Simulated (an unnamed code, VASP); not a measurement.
**One calculation of BeZn3Se4, two programs**

The input INCAR:

```
SYSTEM = BeZn3Se4
ALGO     = Normal         ! electronic algorithm
EDIFF    = 1E-7           ! SCF threshold, eV
ENCUT    = 520            ! plane-wave cutoff, eV
GGA      = PE             ! functional
ISIF     = 2              ! what is computed and relaxed
ISMEAR   = 0              ! smearing method
LASPH    = .TRUE.         ! aspherical terms in the spheres
LCHARG   = .TRUE.         ! write CHGCAR
LELF     = .TRUE.         ! ELF
LREAL    = .FALSE.        ! projectors in reciprocal space
LVHAR    = .TRUE.       
LWAVE    = .FALSE.        ! write WAVECAR
NBANDS   = 41             ! bands
NELM     = 60             ! most SCF steps
PREC     = Accurate       ! precision mode
SIGMA    = 0.02           ! smearing width, eV
```

KPOINTS

```
k-points
0
G
  12 12 2
  0 0 0
```

POSCAR

```
BeZn3Se4
1.0
    3.9487355755      0.0000000000      0.0000000000
   -1.9743677878      3.4197053212      0.0000000000
    0.0000000000      0.0000000000     13.0379726000
Be Zn Se
1 3 4
Direct
    0.3333333333      0.6666666667      0.0012130000
    0.3333333333      0.6666666667      0.5008500000
    0.6666666667      0.3333333333      0.2425510000
    0.6666666667      0.3333333333      0.7597200000
    0.3333333333      0.6666666667      0.1733880000
    0.3333333333      0.6666666667      0.6903950000
    0.6666666667      0.3333333333      0.4319450000
    0.6666666667      0.3333333333      0.9499360000
```

Input for the unnamed code:

```yaml
crystal:
  lattice:
    - [3.9487355755, 0.0, 0.0]
    - [-1.9743677878, 3.4197053212, 0.0]
    - [0.0, 0.0, 13.0379726]
  atoms:
    - { symbol: Be, position: [0.3333333333, 0.6666666667, 0.001213] }
    - { symbol: Zn, position: [0.3333333333, 0.6666666667, 0.50085] }
    - { symbol: Zn, position: [0.6666666667, 0.3333333333, 0.242551] }
    - { symbol: Zn, position: [0.6666666667, 0.3333333333, 0.75972] }
    - { symbol: Se, position: [0.3333333333, 0.6666666667, 0.173388] }
    - { symbol: Se, position: [0.3333333333, 0.6666666667, 0.690395] }
    - { symbol: Se, position: [0.6666666667, 0.3333333333, 0.431945] }
    - { symbol: Se, position: [0.6666666667, 0.3333333333, 0.949936] }
basis:
  ecutwfc: 420
kpoints:
  mp_grid: { grid: [12, 12, 2] }
  band_path:
    path:
      - [[0.0, 0.0, 0.0], [0.5, 0.0, 0.0], [0.33333333, 0.33333333, 0.0], [0.0, 0.0, 0.0], [0.0, 0.0, 0.5], [0.5, 0.0, 0.5], [0.33333333, 0.33333333, 0.5], [0.0, 0.0, 0.5]]
      - [[0.5, 0.0, 0.5], [0.5, 0.0, 0.0]]
      - [[0.33333333, 0.33333333, 0.5], [0.33333333, 0.33333333, 0.0]]
    npoints: 14
hamiltonian:
  xc: pbe
scf:
  occupations: { method: gaussian, width: 0.02 }
  n_extra_bands: 20
output:
  forces: true
  stress: true
  eigenvalues: true
  populations: true
  dos: { projected: true, de: 0.02, nscf_kmesh: { grid: [18, 18, 3] } }
  bader: true
  write_density: true
  write_potential: true
  elf: true
  volumetric_format: npy
```

Alike in both runs: task single point; functional PBE; k mesh 12 × 12 × 2; occupations gaussian, width 0.02 eV; no spin polarisation.

|  | VASP | unnamed code |
| --- | --- | --- |
| version | VASP 6.6.1 | unnamed code |
| potentials or method | VASP PAW PBE potentials, release 64 (Be, Zn, Se) | scalar-relativistic, plane waves, PAW |
| plane-wave cutoff (eV) | 520 | 420 |
| valence electrons in the cell | 62 | 102 |

|  | VASP | unnamed code | unnamed code less VASP |
| --- | --- | --- | --- |
| gap on the k mesh at the Fermi level (eV) | 1.59 | 1.59 | -0.001 |
| least direct gap on the mesh (eV) | 1.59 | 1.59 | -0.001 |
| pressure (GPa) | 0.2 | 0.0 | -0.21 |
| rms of the force components (eV/Å) | 0.005 | 0.002 | -0.0030 |

Atom by atom the forces differ by 0.004 eV/Å (rms over components). With one functional, cell and mesh, what is left measures potentials, basis and numerics. VASP's potentials hold 62 valence electrons a cell and the unnamed code's 102, so a difference there can come from the potentials and not from the codes.

Cost of the runs:

- unnamed code: 46 s of wall time on 4 threads of an Intel Xeon 6975P-C (Granite Rapids), started by `dft run input.yaml --threads 4 --pin off --max-ram 8192MiB --backend cpu --events-out ev --progress --plain --runs-dir out`.

Each run was timed once on a shared host, so it is rough. A run may also have computed things that aren't shown. The unnamed code was a development build. These times show the scale of the cost.
